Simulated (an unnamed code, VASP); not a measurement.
**Two plane-wave programs on In5O**

INCAR

```
PREC = Accurate
ENCUT = 600
EDIFF = 1E-6
ISMEAR = 0
SIGMA = 0.1
LREAL = False
LASPH = True
NELM = 100
ALGO = Normal
ISIF = 3
LWAVE = False
LCHARG = False
GGA = PE
IBRION = 2
NSW = 90
EDIFFG = -0.04
```

The input KPOINTS:

```
Automatic mesh
0
Gamma
  4 4 4
```

File POSCAR:

```
In5O
1.0
    0.0000000000      3.8770417900      3.8770417900
    3.8770417900      0.0000000000      3.8770417900
    3.8770417900      3.8770417900      0.0000000000
In O
5 1
Direct
    0.1250000000      0.6250000000      0.6250000000
    0.6250000000      0.6250000000      0.6250000000
    0.6250000000      0.1250000000      0.6250000000
    0.6250000000      0.6250000000      0.1250000000
    0.2500000000      0.2500000000      0.2500000000
    0.0000000000      0.0000000000      0.0000000000
```

Input for the unnamed code:

```yaml
crystal:
  lattice:
    - [0.0, 3.87704179, 3.87704179]
    - [3.87704179, 0.0, 3.87704179]
    - [3.87704179, 3.87704179, 0.0]
  atoms:
    - { symbol: In, position: [0.125, 0.625, 0.625] }
    - { symbol: In, position: [0.625, 0.625, 0.625] }
    - { symbol: In, position: [0.625, 0.125, 0.625] }
    - { symbol: In, position: [0.625, 0.625, 0.125] }
    - { symbol: In, position: [0.25, 0.25, 0.25] }
    - { symbol: O, position: [0.0, 0.0, 0.0] }
basis:
  ecutwfc: 420
kpoints:
  mp_grid: { grid: [4, 4, 4] }
hamiltonian:
  xc: pbe
scf:
  occupations: { method: gaussian, width: 0.1 }
  lower_state_search: "off"
output:
  forces: true
  stress: true
  eigenvalues: true
relax:
  adjacent_minimum: "off"
  f_tol: 0.04
  max_steps: 70
  cell: { stress_tol: 0.4 }
```

Change from the starting cell: species swapped into the TmCu5 type (F-43m, No. 216).

Alike in both runs: task relaxation of cell and atoms; functional PBE; k mesh 4 × 4 × 4; occupations gaussian, width 0.1 eV; no spin polarisation.

|  | VASP | unnamed code |
| --- | --- | --- |
| version | VASP 6.6.1 | unnamed code |
| potentials or method | VASP PAW PBE potentials, release 64 (In_d, O), cutoff 600 eV | scalar-relativistic, plane waves, PAW |
| valence electrons in the cell | 71 | 71 |

|  | VASP | unnamed code | unnamed code less VASP |
| --- | --- | --- | --- |
| gap on the k mesh at the Fermi level, each at its own relaxed structure (eV) | none | none | - |
| relaxed volume (Å³/atom) | 26.33 | 26.15 | -0.175 |
| relaxed cell length with the largest relative difference (Å) | 6.068 | 6.054 | -0.0135 |

A gap of «none» marks a metal or a gap that the smearing closes.

Noted on VASP's run: the volume moved by over 15 %.

Cost of the runs:

- unnamed code: 58 s of wall time on 1 thread of an Intel Xeon at 2.5 GHz (Skylake/Cascade Lake), started by `dft run input.yaml --threads 1 --pin off --max-ram 2560MiB --backend cpu --events-out ev --progress --plain --runs-dir out`.

Each time is that of a single run on a shared host, so it is rough. The unnamed code's time covers its whole relaxation, of 7 steps. The unnamed code was a development build. These times show the scale of the cost.
